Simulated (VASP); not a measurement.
# MgI2 in VASP: single point with PBEsol

Aim: the single point of MgI2 with PBEsol.

Everything below comes from runs of VASP 6.6.1. Logs are shortened: lines on timing, memory, paths and dates and some standing lists are left out, and cuts for length are marked.

**1. The cell of the first run**

The cell holds a sheet with vacuum, 3 atoms: a = 4.070 Å, b = 4.070 Å, c = 19.360 Å, α = 90.00°, β = 90.00°, γ = 120.00°.

**2. Single point, PBEsol**

File INCAR:

```
  ALGO = Normal
  DIPOL = 0.5 0.5 0.500
  EDIFF = 1E-6
  ENCUT = 520
  GGA = PS
  GGA_COMPAT = False
  IDIPOL = 3
  ISIF = 2
  ISMEAR = 0
  LASPH = True
  LCHARG = False
  LDIPOL = True
  LREAL = False
  LWAVE = False
  NBANDS = 15
  NELM = 120
  NELMDL = -8
  PREC = Accurate
  SIGMA = 0.03
```

File KPOINTS:

```
k-points
0
Gamma
  12 12 1
```

File POSCAR:

```
MgI2
1.0
    4.0703499253      0.0000000000      0.0000000000
   -2.0351749627      3.5250264376      0.0000000000
    0.0000000000      0.0000000000     19.3595544389
I Mg
2 1
Direct
    0.3333333333      0.6666666667      0.4132326508
    0.6666666667      0.3333333333      0.5867673492
    0.0000000000      0.0000000000      0.5000000000
```

Potentials or basis: VASP PAW PBE potentials, release 64 (I, Mg).

Run with:

```console
cat potpaw_PBE.64/I/POTCAR potpaw_PBE.64/Mg/POTCAR > POTCAR
mpirun -np 1 vasp_std > vasp.out
```

OUTCAR:

```text
EDIFF = 1E-6
   ENCUT = 520
   GGA = PS
   ISIF = 2
   ISMEAR = 0
   LASPH = True
   LREAL = False
   NELM = 120
   NELMDL = -8
   PREC = Accurate

 ion  position               nearest neighbor table
   1  0.333  0.667  0.413-   3 2.89   3 2.89   3 2.89
   2  0.667  0.333  0.587-   3 2.89   3 2.89   3 2.89
   3  0.000  0.000  0.500-   1 2.89   2 2.89   2 2.89   1 2.89   2 2.89   1 2.89

  LATTYP: Found a hexagonal cell.
 ALAT       =     4.0703499253
 C/A-ratio  =     4.7562383565

  Lattice vectors:

 A1 = (   4.0703499253,   0.0000000000,   0.0000000000)
 A2 = (  -2.0351749627,   3.5250264376,   0.0000000000)
 A3 = (   0.0000000000,   0.0000000000,  19.3595544389)

Analysis of symmetry for initial positions (statically):
=====================================================================
 Subroutine PRICEL returns:
 Original cell was already a primitive cell.

 Routine SETGRP: Setting up the symmetry group for a
 hexagonal supercell.

 Subroutine GETGRP returns: Found 12 space group operations
 (whereof 12 operations were pure point group operations)
 out of a pool of 24 trial point group operations.

The static configuration has the point symmetry D_3d.

Analysis of symmetry for dynamics (positions and initial velocities):
=====================================================================
 Subroutine PRICEL returns:
 Original cell was already a primitive cell.

 Routine SETGRP: Setting up the symmetry group for a
 hexagonal supercell.

 Subroutine GETGRP returns: Found 12 space group operations
 (whereof 12 operations were pure point group operations)
 out of a pool of 24 trial point group operations.

The dynamic configuration has the point symmetry D_3d.

 Subroutine INISYM returns: Found 12 space group operations
 (whereof 12 operations are pure point group operations),
 and found     1 'primitive' translations

----------------------------------------------------------------------------------------

                                     Primitive cell

  volume of cell :     277.7727

  direct lattice vectors                    reciprocal lattice vectors
     4.070349925  0.000000000  0.000000000     0.245679123  0.141842908  0.000000000
    -2.035174963  3.525026438  0.000000000     0.000000000  0.283685816  0.000000000
     0.000000000  0.000000000 19.359554439     0.000000000  0.000000000  0.051654081

  length of vectors
     4.070349925  4.070349925 19.359554439     0.283685816  0.283685816  0.051654081

  position of ions in fractional coordinates (direct lattice)
     0.333333333  0.666666667  0.413232651
     0.666666667  0.333333333  0.586767349
     0.000000000  0.000000000  0.500000000

  ion indices of the primitive-cell ions
   primitive index   ion index
                 1           1
                 2           2
                 3           3

----------------------------------------------------------------------------------------

 KPOINTS: k-points

Automatic generation of k-mesh.
 Grid dimensions read from file:
 generate k-points for:   12   12    1

 Generating k-lattice:

  Cartesian coordinates                     Fractional coordinates (reciprocal lattice)
     0.020473260  0.011820242  0.000000000     0.083333333  0.000000000  0.000000000
     0.000000000  0.023640485  0.000000000     0.000000000  0.083333333  0.000000000
     0.000000000  0.000000000  0.051654081     0.000000000  0.000000000  1.000000000

  Length of vectors
     0.023640485  0.023640485  0.051654081

  Shift w.r.t. Gamma in fractional coordinates (k-lattice)
     0.000000000  0.000000000  0.000000000

 Subroutine IBZKPT returns following result:
 ===========================================

 Found     19 irreducible k-points:

 Following reciprocal coordinates:
            Coordinates               Weight
  0.000000  0.000000  0.000000      1.000000
  0.083333  0.000000  0.000000      6.000000
  0.166667  0.000000  0.000000      6.000000
  0.250000  0.000000  0.000000      6.000000
  0.333333 -0.000000  0.000000      6.000000
  0.416667  0.000000  0.000000      6.000000
[... 11 lines left out ...]
  0.333333  0.250000  0.000000     12.000000
  0.333333  0.333333  0.000000      2.000000
   k-points           NKPTS =     19   k-points in BZ     NKDIM =     19   number of bands    NBANDS=     15
   number of dos      NEDOS =    301   number of ions     NIONS =      3
   total plane-waves  NPLWV = 129600
   dimension x,y,z NGX =    30 NGY =   30 NGZ =  144
   dimension x,y,z NGXF=    60 NGYF=   60 NGZF=  288
   ions per type =               2   1
   NGX,Y,Z   is equivalent  to a cutoff of  12.25, 12.25, 12.37 a.u.
   NGXF,Y,Z  is equivalent  to a cutoff of  24.51, 24.51, 24.73 a.u.
 SYSTEM =  unknown system
   PREC   = accura    normal or accurate (medium, high low for compatibility)
   ISTART =      0    job   : 0-new  1-cont  2-samecut
   ICHARG =      2    charge: 1-file 2-atom 10-const
   ISPIN  =      1    spin polarized calculation?
   LNONCOLLINEAR =      F non collinear calculations
   LSORBIT =      F    spin-orbit coupling
   LASPH  =      T    aspherical Exc in radial PAW
   ENCUT  =  520.0 eV  38.22 Ry    6.18 a.u.   7.57  7.57 36.00*2*pi/ulx,y,z
   NELM   =    120;   NELMIN=  2; NELMDL= -8     # of ELM steps
   EDIFF  = 0.1E-05   stopping-criterion for ELM
   LREAL  =      F    real-space projection
   EDIFFG = 0.1E-04   stopping-criterion for IOM
   NSW    =      0    number of steps for IOM
   IBRION =     -1    ionic relax: 0-MD 1-quasi-New 2-CG
   NFREE  =      0    steps in history (QN), initial steepest desc. (CG)
   ISIF   =      2    stress and relaxation
   ISYM   =      2    0-nonsym 1-usesym 2-fastsym
   POTIM  = 0.5000    time-step for ionic-motion
   TEBEG  =    0.0;   TEEND  =   0.0 temperature during run
   PSTRESS=    0.0 pullay stress
   NELECT =      16.0000    total number of electrons
   NUPDOWN=      -1.0000    fix difference up-down
   EMIN   =  10.00;   EMAX   =-10.00  energy-range for DOS
   EFERMI =   0.00;   METHOD = LEGACY
   ISMEAR =     0;   SIGMA  =   0.03  broadening in eV -4-tet -1-fermi 0-gaus
   EFERMI_NEDOS =   21; number of points for ismear=-14 and -15
   IALGO  =     38    algorithm
   IMIX   =      4    mixing-type and parameters
     AMIX     =   0.40;   BMIX     =  1.00
     AMIX_MAG =   1.60;   BMIX_MAG =  1.00
  volume/ion in A,a.u.               =      92.59       624.83
  Fermi-wavevector in a.u.,A,eV,Ry     =   0.632244  1.194769  5.438698  0.399733
  Thomas-Fermi vector in A             =   1.695495
   LORBIT       =      0    0 simple, 1 ext, 2 COOP (PROOUT), +10 PAW based schemes
   GGA     = PS    functional components
   LHFCALC =     F    Hartree Fock is set to
   AEXX    =    0.0000 exact exchange contribution
   IVDW    =     0    specifies the selected vdW correction
   LEPSILON=     F    determine dielectric tensor
   LRPA    =     F    only Hartree local field effects (RPA)
 non-spin polarized calculation
 Gauss-broadening in eV      SIGMA  =   0.03
  energy-cutoff  :      520.00
  volume of cell :      277.77
 maximum number of plane-waves:      7523
   NGX = 15   NGY = 15   NGZ = 71

 number of electron      16.0000000 magnetization

 dipolmoment           0.000000      0.000000      0.000000 electrons x Angstroem

 Free energy of the ion-electron system (eV)
  ---------------------------------------------------
  ext. energy  EPLUGINS =         0.00000000
  ---------------------------------------------------
  free energy    TOTEN  =        -8.39324490 eV

  energy without entropy =       -8.39324490  energy(sigma->0) =       -8.39324490

 E-fermi :  -2.9794     XC(G=0):  -3.4504

 val. band max:       -3.1328699903   @ k =   0.0000   0.0000   0.0000
 cond. band min:       0.4401938606   @ k =   0.5000   0.0000   0.0000
 fundamental gap:      3.5730638510
 Fermi energy:        -2.9793996921

 k-point     1 :       0.0000    0.0000    0.0000
  band No.  band energies     occupation
      1     -15.2778      2.00000
      2     -14.7258      2.00000
      3      -6.4289      2.00000
      4      -4.0188      2.00000
      5      -3.4187      2.00000
      6      -3.4187      2.00000
      7      -3.1329      2.00000
      8      -3.1329      2.00000
      9       0.9870      0.00000
     10       1.7175      0.00000
     11       2.8150      0.00000
     12       2.8753      0.00000
     13       3.6231      0.00000
     14       3.6231      0.00000
     15       3.6593      0.00000

 k-point     2 :       0.0833    0.0000    0.0000
  band No.  band energies     occupation
      1     -15.2383      2.00000
      2     -14.6995      2.00000
      3      -6.3905      2.00000
      4      -4.0646      2.00000
      5      -3.6897      2.00000
      6      -3.5160      2.00000
      7      -3.4093      2.00000
      8      -3.1547      2.00000
      9       1.2616      0.00000
     10       2.0415      0.00000
     11       2.8138      0.00000
     12       2.9071      0.00000
     13       3.3987      0.00000
     14       3.7632      0.00000
     15       3.8829      0.00000
[... 275 lines left out ...]
      3      -6.5786      2.00000
      4      -5.9573      2.00000
      5      -5.5761      2.00000
      6      -5.0609      2.00000
      7      -4.2171      2.00000
      8      -3.9461      2.00000
      9       1.2445      0.00000
     10       2.9450      0.00000
     11       3.2952      0.00000
     12       4.1086      0.00000
     13       4.5552      0.00000
     14       5.2337      0.00000
     15       5.3009      0.00000

 k-point    19 :       0.3333    0.3333    0.0000
  band No.  band energies     occupation
      1     -14.3674      2.00000
      2     -14.3674      2.00000
      3      -6.4888      2.00000
      4      -5.8187      2.00000
      5      -5.8187      2.00000
      6      -5.3221      2.00000
      7      -4.0795      2.00000
      8      -4.0795      2.00000
      9       1.2471      0.00000
     10       3.1183      0.00000
     11       3.1183      0.00000
     12       4.8409      0.00000
     13       4.9593      0.00000
     14       5.2870      0.00000
     15       5.2870      0.00000

------------------------ aborting loop because EDIFF is reached ----------------------------------------

 vacuum level on the upper side and lower side of the slab       (xc-potential included)        -0.143        -0.143

  FORCE on cell =-STRESS in cart. coord.  units (eV):
  Direction    XX          YY          ZZ          XY          YZ          ZX
  --------------------------------------------------------------------------------------
  -------------------------------------------------------------------------------------
  Total        0.5887355      0.5887355      0.1526738     -0.0000000      0.0000000      0.0000000
  in kB        3.3957937      3.3957937      0.8806139     -0.0000000      0.0000000      0.0000000
  external PRESSURE =       2.5574004 kB  Pullay stress =       0.0000000 kB

 VOLUME and BASIS-vectors are now :
 -----------------------------------------------------------------------------
  energy-cutoff  :      520.00
  volume of cell :      277.77
      direct lattice vectors                 reciprocal lattice vectors
     4.070349925  0.000000000  0.000000000     0.245679123  0.141842908  0.000000000
    -2.035174963  3.525026438  0.000000000     0.000000000  0.283685816  0.000000000
     0.000000000  0.000000000 19.359554439     0.000000000  0.000000000  0.051654081

 POSITION                                       TOTAL-FORCE (eV/Angst)
 -----------------------------------------------------------------------------------
     -0.00000      2.35002      8.00000         0.000000     -0.000000     -0.046267
      2.03517      1.17501     11.35955        -0.000000      0.000000      0.046267
      0.00000      0.00000      9.67978        -0.000000      0.000000      0.000000
 -----------------------------------------------------------------------------------
    total drift:                                0.000000     -0.000000      0.000000

  FREE ENERGIE OF THE ION-ELECTRON SYSTEM (eV)
  ---------------------------------------------------
  free  energy   TOTEN  =        -8.3932449000 eV

  energy  without entropy=       -8.3932449000  energy(sigma->0) =       -8.39324490

 vacuum level on the upper side and lower side of the slab         3.044         3.044
```

Wall time 1.9 min (1 thread of Intel Xeon 8481C, shared host); peak memory 0.4 GiB.

Results:

```
Free energy            : -8.3932 eV
Largest force          : 0.046 eV/Å
Band gap on the k mesh : 3.57 eV (least direct gap 4.11 eV)
```

Forces on the atoms (eV/Å):
```
I    0.000  0.000 -0.046
I    0.000  0.000  0.046
Mg   0.000  0.000  0.000
```

Caveat: the PAW data sets were made with another functional, which shifts forces and pressure a little; spin-orbit coupling is left out, which moves the levels of the heavy elements.
